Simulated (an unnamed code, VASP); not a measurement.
# Two plane-wave programs on CoO

File INCAR:

```
SYSTEM = CoO
PREC = Accurate ; ENCUT = 520
EDIFF = 1E-6 ; ISMEAR = 0
SIGMA = 0.1 ; LREAL = .False.
LASPH = .True. ; NELM = 150
ALGO = Normal ; ISIF = 2
LWAVE = .False. ; LCHARG = .False.
ISPIN = 2 ; MAGMOM = 2.57 0.38
LORBIT = 11 ; LMAXMIX = 4
GGA = PS ; NBANDS = 18
```

Contents of KPOINTS:

```
Automatic mesh
0
Gamma
  1 1 1
  0 0 0
```

File POSCAR:

```
CoO
1.0
    1.5210358742      0.8906656969      2.4636617863
   -1.4957237136      0.8860187619      2.4496992169
    0.0086317166     -1.7406833793      2.4438557178
Co O
1 1
Direct
    0.0142096477      0.0226664402     -0.0784363012
    0.5362004835      0.4572190186      0.5337932506
```

Input for the unnamed code:

```yaml
crystal:
  lattice:
    - [1.5210358742, 0.8906656969, 2.4636617863]
    - [-1.4957237136, 0.8860187619, 2.4496992169]
    - [0.0086317166, -1.7406833793, 2.4438557178]
  atoms:
    - { symbol: Co, position: [0.0142096477, 0.0226664402, -0.0784363012], spin: 2.57 }
    - { symbol: O, position: [0.5362004835, 0.4572190186, 0.5337932506], spin: 0.38 }
basis:
  ecutwfc: 420
kpoints:
  mp_grid: { grid: [1, 1, 1] }
hamiltonian:
  xc: pbesol
scf:
  occupations: { method: gaussian, width: 0.1 }
output:
  forces: true
  stress: true
  eigenvalues: true
  populations: true
magnetization:
  spin_polarized: true
```

Change from the starting cell: kmesh displaced: [1, 1, 1] Gamma-centred.

Alike in both runs: task single point; functional PBEsol; k mesh 1 × 1 × 1; occupations gaussian, width 0.1 eV; collinear spin.

|  | VASP | unnamed code |
| --- | --- | --- |
| version | VASP 6.6.1 | unnamed code |
| potentials or method | VASP PAW PBE potentials, release 64 (Co, O) | scalar-relativistic, plane waves, PAW |
| plane-wave cutoff (eV) | 520 | 420 |
| valence electrons in the cell | 15 | 23 |

```tsv
	VASP	unnamed code	unnamed code less VASP
gap on the k mesh at the Fermi level (eV)	1.14	1.14	0.000
least direct gap on the mesh (eV)	1.14	1.14	0.000
pressure (GPa)	-1.1	2.3	+3.34
traceless stress, the component that is largest in VASP (GPa)	9.18	9.66	+0.478
rms of the force components (eV/Å)	3.861	3.875	+0.0139
net moment per atom (μB)	1.50	1.50	0.000
size of the moment on the site where the two differ most (μB)	1.99	1.81	-0.180
```

VASP's potentials were made for PBE, not for PBEsol. Site moments also hang on the region over which each program counts them. Atom by atom the forces differ by 0.021 eV/Å (rms over components). The functional is the same, so the differences come from potentials, cutoffs and numerics. VASP's potentials hold 15 valence electrons a cell and the unnamed code's 23, so a difference there can come from the potentials and not from the codes. The unnamed code's warnings: stability check not made.

The k mesh is coarse, so the values compare programs but aren't converged.

Cost of the runs:

- unnamed code: 1.3 s of wall time on 1 thread of an Intel Xeon 6975P-C (Granite Rapids), started by `dft run input.yaml --threads 1 --pin off --max-ram 2560MiB --backend cpu --events-out ev --progress --plain --runs-dir out`.

Each run was timed once on a host shared with other jobs, which can slow it. A run may also have computed things that aren't shown. The unnamed code was a development build.
